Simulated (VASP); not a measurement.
# Zr3TiB4 (P1) in VASP: single point with PBE

Aim: the single point of Zr3TiB4 with PBE.

Everything below comes from runs of VASP 6.6.1. Logs are shortened: lines on timing, memory, paths and dates and some standing lists are left out, and cuts for length are marked.

## (1) The cell of the first run

The typed cell holds 8 atoms: a = 3.199 Å, b = 4.964 Å, c = 6.497 Å, α = 91.12°, β = 90.01°, γ = 90.01°.

## (2) Single point, PBE

The input, INCAR:

```
  ALGO = Normal
  EDIFF = 1E-6
  ENCUT = 520
  GGA = PE
  ISIF = 2
  ISMEAR = 0
  LASPH = T
  LCHARG = F
  LREAL = F
  LWAVE = F
  NBANDS = 40
  NELM = 80
  PREC = Accurate
  SIGMA = 0.2
```

The input, KPOINTS:

```
k-points
0
Gamma
  6 4 4
```

The input, POSCAR:

```
Zr3TiB4
1.0
    0.0001497699     -3.1990215331      0.0003637987
   -4.9643776057      0.0002022561     -0.0042966763
    0.1325624149      0.0005034402     -6.4957767528
Zr Ti B
3 1 4
Direct
    0.5000126014      0.1236703436      0.8293043438
    0.5000092537      0.3682021786      0.3184298057
   -0.0000202186      0.6248391566      0.6752940615
    0.9999861046      0.8645482499      0.1836580082
    0.0000261864      0.4303810553      0.0283479043
    0.5000054605      0.6020164362      0.9778880072
    0.4999689780      0.9051603545      0.4649443003
    1.0000116340      0.0811822255      0.5221335689
```

Potentials or basis: VASP PAW PBE potentials, release 64 (Zr_sv, Ti_sv, B).

Launch:

```console
$ cat potpaw_PBE.64/Zr_sv/POTCAR potpaw_PBE.64/Ti_sv/POTCAR potpaw_PBE.64/B/POTCAR > POTCAR
$ mpirun -np 1 vasp_std > vasp.out
```

OUTCAR:

```text
EDIFF = 1E-6
   ENCUT = 520
   GGA = PE
   ISIF = 2
   ISMEAR = 0
   LASPH = T
   LREAL = F
   NELM = 80
   PREC = Accurate

 ion  position               nearest neighbor table
   1  0.500  0.124  0.829-   5 2.54   5 2.54   6 2.55   8 2.56   8 2.56   7 2.58   6 2.78   3 3.10
                             3 3.10   4 3.10   4 3.10   3 3.14   3 3.14   2 3.38   2 3.56
   2  0.500  0.368  0.318-   5 2.50   5 2.50   7 2.51   6 2.52   8 2.53   8 2.53   7 2.81   3 3.07
                             3 3.07   4 3.08   4 3.08   4 3.08   4 3.08   1 3.38   1 3.56
   3  1.000  0.625  0.675-   8 2.49   5 2.51   7 2.54   7 2.54   6 2.54   6 2.54   8 2.86   2 3.07
                             2 3.07   1 3.10   1 3.10   1 3.14   1 3.14
   4  1.000  0.865  0.184-   5 2.36   8 2.43   7 2.43   7 2.43   6 2.44   6 2.44   2 3.08   2 3.08
                             2 3.08   2 3.08   1 3.10   1 3.10
   5  0.000  0.430  0.028-   6 1.84   6 1.84   4 2.36   2 2.50   2 2.50   3 2.51   1 2.54   1 2.54

   6  0.500  0.602  0.978-   5 1.84   5 1.84   4 2.44   4 2.44   2 2.52   3 2.54   3 2.54   1 2.55
                             1 2.78
   7  0.500  0.905  0.465-   8 1.86   8 1.86   4 2.43   4 2.43   2 2.51   3 2.54   3 2.54   1 2.58
                             2 2.81
   8  0.000  0.081  0.522-   7 1.86   7 1.86   4 2.43   3 2.49   2 2.53   2 2.53   1 2.56   1 2.56
                             3 2.86

  LATTYP: Found a triclinic cell.
 ALAT       =     5.9055921160
 B/A-ratio  =     0.5416936176
 C/A-ratio  =     1.1001655949
 COS(alpha) =     0.0001902295
 COS(beta)  =     0.0165270613
 COS(gamma) =     0.5416199308

  Lattice vectors:

 A1 = (  -4.9642278358,  -3.1988192770,  -0.0039328776)
 A2 = (   0.0001497699,  -3.1990215331,   0.0003637987)
 A3 = (  -0.1325624149,  -0.0005034402,   6.4957767528)

Analysis of symmetry for initial positions (statically):
=====================================================================
 Subroutine PRICEL returns:
 Original cell was already a primitive cell.

 Routine SETGRP: Setting up the symmetry group for a
 triclinic supercell.

 Subroutine GETGRP returns: Found  1 space group operations
 (whereof  1 operations were pure point group operations)
 out of a pool of  2 trial point group operations.

The static configuration has the point symmetry C_1 .

Analysis of symmetry for dynamics (positions and initial velocities):
=====================================================================
 Subroutine PRICEL returns:
 Original cell was already a primitive cell.

 Routine SETGRP: Setting up the symmetry group for a
 triclinic supercell.

 Subroutine GETGRP returns: Found  1 space group operations
 (whereof  1 operations were pure point group operations)
 out of a pool of  2 trial point group operations.

The dynamic configuration has the point symmetry C_1 .

 Subroutine INISYM returns: Found  1 space group operations
 (whereof  1 operations are pure point group operations),
 and found     1 'primitive' translations

----------------------------------------------------------------------------------------

                                     Primitive cell

  volume of cell :     103.1622

  direct lattice vectors                    reciprocal lattice vectors
     0.000149770 -3.199021533  0.000363799    -0.000012714 -0.312595586 -0.000024486
    -4.964377606  0.000202256 -0.004296676    -0.201431563 -0.000009898 -0.004110711
     0.132562415  0.000503440 -6.495776753     0.000133238 -0.000017500 -0.153943460

  length of vectors
     3.199021557  4.964379469  6.497129264     0.312595587  0.201473503  0.153943518

  position of ions in fractional coordinates (direct lattice)
     0.500012601  0.123670344  0.829304344
     0.500009254  0.368202179  0.318429806
     0.999979781  0.624839157  0.675294061
     0.999986105  0.864548250  0.183658008
     0.000026186  0.430381055  0.028347904
     0.500005460  0.602016436  0.977888007
     0.499968978  0.905160354  0.464944300
     0.000011634  0.081182226  0.522133569

  ion indices of the primitive-cell ions
   primitive index   ion index
                 1           1
                 2           2
                 3           3
                 4           4
                 5           5
                 6           6
                 7           7
                 8           8

----------------------------------------------------------------------------------------

 KPOINTS: k-points

Automatic generation of k-mesh.
 Grid dimensions read from file:
 generate k-points for:    6    4    4

 Generating k-lattice:

  Cartesian coordinates                     Fractional coordinates (reciprocal lattice)
    -0.000002119 -0.052099264 -0.000004081     0.166666667  0.000000000  0.000000000
    -0.050357891 -0.000002474 -0.001027678    -0.000000000  0.250000000  0.000000000
     0.000033309 -0.000004375 -0.038485865     0.000000000 -0.000000000  0.250000000

  Length of vectors
     0.052099265  0.050368376  0.038485880

  Shift w.r.t. Gamma in fractional coordinates (k-lattice)
     0.000000000  0.000000000  0.000000000

 Subroutine IBZKPT returns following result:
 ===========================================

 Found     52 irreducible k-points:

 Following reciprocal coordinates:
            Coordinates               Weight
  0.000000  0.000000  0.000000      1.000000
  0.166667  0.000000 -0.000000      2.000000
  0.333333  0.000000 -0.000000      2.000000
  0.500000  0.000000 -0.000000      1.000000
 -0.000000  0.250000  0.000000      2.000000
  0.166667  0.250000  0.000000      2.000000
[... 16 lines left out ...]
  0.333333  0.250000  0.250000      2.000000
  0.500000  0.250000  0.250000      2.000000
 [... further k-points ...]
   k-points           NKPTS =     52   k-points in BZ     NKDIM =     52   number of bands    NBANDS=     40
   number of dos      NEDOS =    301   number of ions     NIONS =      8
   total plane-waves  NPLWV =  46080
   dimension x,y,z NGX =    24 NGY =   40 NGZ =   48
   dimension x,y,z NGXF=    48 NGYF=   80 NGZF=   96
   ions per type =               3   1   4
   NGX,Y,Z   is equivalent  to a cutoff of  12.47, 13.40, 12.28 a.u.
   NGXF,Y,Z  is equivalent  to a cutoff of  24.94, 26.79, 24.56 a.u.
 SYSTEM =  unknown system
   PREC   = accura    normal or accurate (medium, high low for compatibility)
   ISTART =      0    job   : 0-new  1-cont  2-samecut
   ICHARG =      2    charge: 1-file 2-atom 10-const
   ISPIN  =      1    spin polarized calculation?
   LNONCOLLINEAR =      F non collinear calculations
   LSORBIT =      F    spin-orbit coupling
   LASPH  =      T    aspherical Exc in radial PAW
   ENCUT  =  520.0 eV  38.22 Ry    6.18 a.u.   5.95  9.23 12.08*2*pi/ulx,y,z
   NELM   =     80;   NELMIN=  2; NELMDL= -5     # of ELM steps
   EDIFF  = 0.1E-05   stopping-criterion for ELM
   LREAL  =      F    real-space projection
   EDIFFG = 0.1E-04   stopping-criterion for IOM
   NSW    =      0    number of steps for IOM
   IBRION =     -1    ionic relax: 0-MD 1-quasi-New 2-CG
   NFREE  =      0    steps in history (QN), initial steepest desc. (CG)
   ISIF   =      2    stress and relaxation
   ISYM   =      2    0-nonsym 1-usesym 2-fastsym
   POTIM  = 0.5000    time-step for ionic-motion
   TEBEG  =    0.0;   TEEND  =   0.0 temperature during run
   PSTRESS=    0.0 pullay stress
   NELECT =      60.0000    total number of electrons
   NUPDOWN=      -1.0000    fix difference up-down
   EMIN   =  10.00;   EMAX   =-10.00  energy-range for DOS
   EFERMI =   0.00;   METHOD = LEGACY
   ISMEAR =     0;   SIGMA  =   0.20  broadening in eV -4-tet -1-fermi 0-gaus
   EFERMI_NEDOS =   21; number of points for ismear=-14 and -15
   IALGO  =     38    algorithm
   IMIX   =      4    mixing-type and parameters
     AMIX     =   0.40;   BMIX     =  1.00
     AMIX_MAG =   1.60;   BMIX_MAG =  1.00
  volume/ion in A,a.u.               =      12.90        87.02
  Fermi-wavevector in a.u.,A,eV,Ry     =   1.366527  2.582362 25.407480  1.867397
  Thomas-Fermi vector in A             =   2.492660
   LORBIT       =      0    0 simple, 1 ext, 2 COOP (PROOUT), +10 PAW based schemes
   GGA     = PE    functional components
   LHFCALC =     F    Hartree Fock is set to
   AEXX    =    0.0000 exact exchange contribution
   IVDW    =     0    specifies the selected vdW correction
   LEPSILON=     F    determine dielectric tensor
   LRPA    =     F    only Hartree local field effects (RPA)
 non-spin polarized calculation
 Gauss-broadening in eV      SIGMA  =   0.20
  energy-cutoff  :      520.00
  volume of cell :      103.16
 maximum number of plane-waves:      2808
   NGX = 11   NGY = 19   NGZ = 25

 number of electron      59.9999996 magnetization

 Free energy of the ion-electron system (eV)
  ---------------------------------------------------
  ext. energy  EPLUGINS =         0.00000000
  ---------------------------------------------------
  free energy    TOTEN  =       -65.84159401 eV

  energy without entropy =      -65.73373980  energy(sigma->0) =      -65.78766690

 E-fermi :   8.9638     XC(G=0): -11.9613

 val. band max:        8.9417487859   @ k =   0.3333   0.2500   0.2500
 cond. band min:       8.9640139642   @ k =   0.1667   0.0000  -0.0000
 fundamental gap:      0.0222651782
 Fermi energy:         8.9637530448

 k-point     1 :       0.0000    0.0000    0.0000
  band No.  band energies     occupation
      1     -47.5529      2.00000
      2     -39.0788      2.00000
      3     -38.9321      2.00000
      4     -38.8588      2.00000
      5     -23.8459      2.00000
      6     -23.8227      2.00000
[... 32 lines left out ...]
     39      13.0705      0.00000
     40      13.3547      0.00000

 k-point     2 :       0.1667    0.0000   -0.0000
  band No.  band energies     occupation
      1     -47.5497      2.00000
      2     -39.0598      2.00000
      3     -38.9182      2.00000
      4     -38.8544      2.00000
      5     -23.8408      2.00000
      6     -23.8177      2.00000
[... 32 lines left out ...]
     39      12.4675      0.00000
     40      13.3486      0.00000

 k-point     3 :       0.3333    0.0000   -0.0000
  band No.  band energies     occupation
      1     -47.5431      2.00000
      2     -39.0202      2.00000
      3     -38.8877      2.00000
      4     -38.8496      2.00000
      5     -23.8307      2.00000
      6     -23.8156      2.00000
[... 32 lines left out ...]
     39      13.3613      0.00000
     40      13.5268      0.00000

 k-point     4 :       0.5000    0.0000   -0.0000
  band No.  band energies     occupation
      1     -47.5399      2.00000
      2     -38.9994      2.00000
      3     -38.8655      2.00000
      4     -38.8550      2.00000
      5     -23.8525      2.00000
      6     -23.8256      2.00000
[... 32 lines left out ...]
     39      13.9878      0.00000
     40      14.2802      0.00000
[... 772 lines left out ...]
     39      12.8403      0.00000
     40      13.1738      0.00000

 k-point    23 :       0.3333    0.2500    0.2500
  band No.  band energies     occupation
      1     -47.5431      2.00000
      2     -39.0154      2.00000
      3     -38.8923      2.00000
      4     -38.8498      2.00000
      5     -23.8314      2.00000
      6     -23.8167      2.00000
[... 32 lines left out ...]
     39      13.1872      0.00000
     40      13.6315      0.00000

 k-point    24 :       0.5000    0.2500    0.2500
  band No.  band energies     occupation
      1     -47.5399      2.00000
      2     -38.9989      2.00000
      3     -38.8658      2.00000
      4     -38.8549      2.00000
      5     -23.8542      2.00000
      6     -23.8271      2.00000
[... 32 lines left out ...]
     39      14.1785      0.00000
     40      14.3514      0.00000

 [... further k-points ...]

------------------------ aborting loop because EDIFF is reached ----------------------------------------

  FORCE on cell =-STRESS in cart. coord.  units (eV):
  Direction    XX          YY          ZZ          XY          YZ          ZX
  --------------------------------------------------------------------------------------
  -------------------------------------------------------------------------------------
  Total        0.0280710      0.0822252      0.0599094      0.0078617      0.0195084     -0.0146967
  in kB        0.4359614      1.2770121      0.9304330      0.1220977      0.3029778     -0.2282491
  external PRESSURE =       0.8811355 kB  Pullay stress =       0.0000000 kB

 VOLUME and BASIS-vectors are now :
 -----------------------------------------------------------------------------
  energy-cutoff  :      520.00
  volume of cell :      103.16
      direct lattice vectors                 reciprocal lattice vectors
     0.000149770 -3.199021533  0.000363799    -0.000012714 -0.312595586 -0.000024486
    -4.964377606  0.000202256 -0.004296676    -0.201431563 -0.000009898 -0.004110711
     0.132562415  0.000503440 -6.495776753     0.000133238 -0.000017500 -0.153943460

 POSITION                                       TOTAL-FORCE (eV/Angst)
 -----------------------------------------------------------------------------------
     -0.50394     -1.59911     -5.38733         0.005142     -0.000070      0.000545
     -1.78561     -1.59931     -2.06985        -0.014267     -0.000271     -0.003972
     -3.01227     -3.19849     -4.38888         0.014826      0.000037      0.011766
     -4.26745     -3.19871     -1.19635        -0.013500     -0.000230     -0.014285
     -2.13282      0.00002     -0.18599        -0.001222      0.000957     -0.000072
     -2.85893     -1.59891     -6.35455         0.004657     -0.000317      0.004455
     -4.43185     -1.59899     -3.02388        -0.003791     -0.000708     -0.000444
     -0.33380      0.00024     -3.39201         0.008155      0.000601      0.002007
 -----------------------------------------------------------------------------------
    total drift:                               -0.000481     -0.000002      0.000270

  FREE ENERGIE OF THE ION-ELECTRON SYSTEM (eV)
  ---------------------------------------------------
  free  energy   TOTEN  =       -65.8415940076 eV

  energy  without entropy=      -65.7337397992  energy(sigma->0) =      -65.78766690
```

Wall time 1.8 min (1 thread of Intel Xeon 6975P-C (Granite Rapids), shared host); peak memory 0.31 GiB.

Results:

```
Free energy            : -65.8416 eV
Pressure               : 0.1 GPa
Largest force          : 0.020 eV/Å
Band gap on the k mesh : zero (bands 30 and 31 overlap by 1.50 eV)
```

Forces on the atoms (eV/Å):
```
Zr   0.005  0.000  0.001
Zr  -0.014  0.000 -0.004
Zr   0.015  0.000  0.012
Ti  -0.013  0.000 -0.014
B   -0.001  0.001  0.000
B    0.005  0.000  0.004
B   -0.004 -0.001  0.000
B    0.008  0.001  0.002
```

The gap in the log of VASP goes by the Fermi energy; the results here count the filled bands.